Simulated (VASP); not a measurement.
Wanted: the native input for a VASP 6.6.1 run.

* Task: single point
* Functional: PBE
* Potentials or basis: VASP PAW PBE potentials, release 64 (Nb_sv, P)
* Cutoff: 520 eV
* k mesh: 10 × 10 × 4
* Occupations: gaussian, width 0.1 eV
* Spin: no spin polarisation
* Dipole correction: no
* Further INCAR settings: ALGO = Normal; EDIFF = 1e-06; NBANDS = 46

The structure of NbP lies in POSCAR:

```
NbP
1.0
    3.3805173138      0.0000000000      0.0000000000
    0.0000000000      3.3805173138      0.0000000000
    0.0000000000      0.0000000000     11.3593966773
Nb P
4 4
Direct
    0.5000000000      0.5000000000      0.0000346828
    0.0000000000      0.5000000000      0.7500346828
    0.0000000000      0.0000000000      0.5000346828
    0.5000000000      0.0000000000      0.2500346828
    0.0000000000      0.0000000000      0.0825938922
    0.5000000000      0.0000000000      0.8325938922
    0.5000000000      0.5000000000      0.5825938922
    0.0000000000      0.5000000000      0.3325938922
```

This cell differs from its parent crystal: biaxial strain in the a-b plane: +1.0 %.

One way to write it, as run:

INCAR

```
PREC = Accurate
ENCUT = 520
EDIFF = 1E-6
ISMEAR = 0
SIGMA = 0.1
LREAL = F
LASPH = T
NELM = 100
ALGO = Normal
ISIF = 2
LWAVE = F
LCHARG = F
GGA = PE
NBANDS = 46
```

KPOINTS

```
Automatic mesh
0
Gamma
  10 10 4
```

Potentials or basis: VASP PAW PBE potentials, release 64 (Nb_sv, P).

Run with:

```bash
$ cat potpaw_PBE.64/Nb_sv/POTCAR potpaw_PBE.64/P/POTCAR > POTCAR
$ mpirun -np 1 vasp_std > vasp.out
```

It gave:

- Pressure: -3.2 GPa
- Largest force: 0.076 eV/Å
- Band gap on the k mesh: zero (bands 36 and 37 overlap by 0.05 eV)

Caveat: the cell differs from its parent crystal (biaxial strain in the a-b plane: +1.0 %); the cell stands under tension.

Run time: 3.8 min on 1 thread of Intel(R) Xeon(R) 6975P-C (Granite Rapids) (shared host), peak memory 0.41 GiB.
